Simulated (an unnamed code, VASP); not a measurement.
# One calculation of HfH3, two programs

File INCAR:

```
  PREC = Accurate
  ENCUT = 520
  EDIFF = 1E-7
  ISMEAR = 0
  SIGMA = 0.1
  LREAL = F
  LASPH = T
  NELM = 60
  ALGO = Normal
  ISIF = 2
  LWAVE = F
  LCHARG = F
  GGA = PS
  NBANDS = 14
```

The input KPOINTS:

```
regular mesh
0
Gamma
  20 20 20
```

The input POSCAR:

```
HfH3
1.0
   -1.5265120000      1.5265120000      3.0340320000
    1.5265120000     -1.5265120000      3.0340320000
    1.5265120000      1.5265120000     -3.0340320000
Hf H
1 3
Direct
    0.0000000000      0.0000000000      0.0000000000
    0.7500000000      0.2500000000      0.5000000000
    0.2500000000      0.7500000000      0.5000000000
    0.5000000000      0.5000000000      0.0000000000
```

Input for the unnamed code:

```yaml
crystal:
  lattice:
    - [-1.526512, 1.526512, 3.034032]
    - [1.526512, -1.526512, 3.034032]
    - [1.526512, 1.526512, -3.034032]
  atoms:
    - { symbol: Hf, position: [0.0, 0.0, 0.0] }
    - { symbol: H, position: [0.75, 0.25, 0.5] }
    - { symbol: H, position: [0.25, 0.75, 0.5] }
    - { symbol: H, position: [0.5, 0.5, 0.0] }
basis:
  ecutwfc: 420
kpoints:
  mp_grid: { grid: [20, 20, 20] }
hamiltonian:
  xc: pbesol
scf:
  occupations: { method: gaussian, width: 0.1 }
output:
  forces: true
  stress: true
  eigenvalues: true
  populations: true
```

Alike in both runs: task single point; functional PBEsol; k mesh 20 × 20 × 20; occupations gaussian, width 0.1 eV; no spin polarisation.

|  | VASP | unnamed code |
| --- | --- | --- |
| version | VASP 6.6.1 | unnamed code |
| potentials or method | VASP PAW PBE potentials, release 64 (Hf_pv, H) | scalar-relativistic, plane waves, PAW |
| plane-wave cutoff (eV) | 520 | 420 |
| valence electrons in the cell | 13 | 29 |

The unnamed code gave:

```
gap on the k mesh at the Fermi level (eV)                     : none
pressure (GPa)                                                : -4.0
traceless stress, the component that is largest in VASP (GPa) : -2.48
```

Q: What did VASP give for the same quantities?

A: gap on the k mesh at the Fermi level (eV): none; pressure (GPa): -5.0; traceless stress, the component that is largest in VASP (GPa): -2.42.

VASP's potentials were made for PBE, not for PBEsol. A gap of «none» marks a metal or a gap that the smearing closes. VASP's potentials hold 13 valence electrons a cell and the unnamed code's 29, so a difference there can come from the potentials and not from the codes.

Neither program's run includes spin-orbit coupling.
